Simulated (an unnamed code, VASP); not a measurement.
Two plane-wave programs on EuO

```
CELL_PARAMETERS angstrom
0.00000 2.57195 2.57195
2.57195 0.00000 2.57195
2.57195 2.57195 0.00000
ATOMIC_POSITIONS crystal
Eu 0.00000 0.00000 0.00000
O 0.50000 0.50000 0.50000
```

Alike in both runs: task single point; functional PBE; k mesh 6 × 6 × 6; occupations gaussian, width 0.05 eV; collinear spin.

```csv
,VASP,unnamed code
version,VASP 6.6.1,unnamed code
potentials or method,"VASP PAW PBE potentials, release 64 (Eu, O)","scalar-relativistic, plane waves, PAW"
plane-wave cutoff (eV),600,420
valence electrons in the cell,23,23
```

The unnamed code gave:

- gap on the k mesh at the Fermi level (eV): none
- pressure (GPa): -4.2
- net moment per atom (μB): 3.49
- size of the moment on the site where the two differ most (μB): 6.62

What did VASP give for the same quantities?

gap on the k mesh at the Fermi level (eV): none; pressure (GPa): -4.6; net moment per atom (μB): 3.49; size of the moment on the site where the two differ most (μB): 6.59.

Site moments also hang on the region over which each program counts them. A gap of «none» marks a metal or a gap that the smearing closes. With one functional, cell and mesh, what is left measures potentials, basis and numerics.

Neither program's run includes spin-orbit coupling.

Time and hardware:

|  | VASP | unnamed code |
| --- | --- | --- |
| wall time | not given | 1.4 s |
| run on | 1 core | 4 threads |
| processor | AMD EPYC 7R43 (Zen 3) | Arm Neoverse V1 |
| launch command | `mpirun -np 1 vasp_std > vasp.out` | `dft run input.yaml --threads 4 --pin off --max-ram 10240MiB --backend cpu --events-out ev --progress --plain --runs-dir out` |

Each time is that of a single run on a shared host, so it is rough. A run may also have computed things that aren't shown. The unnamed code was a development build.
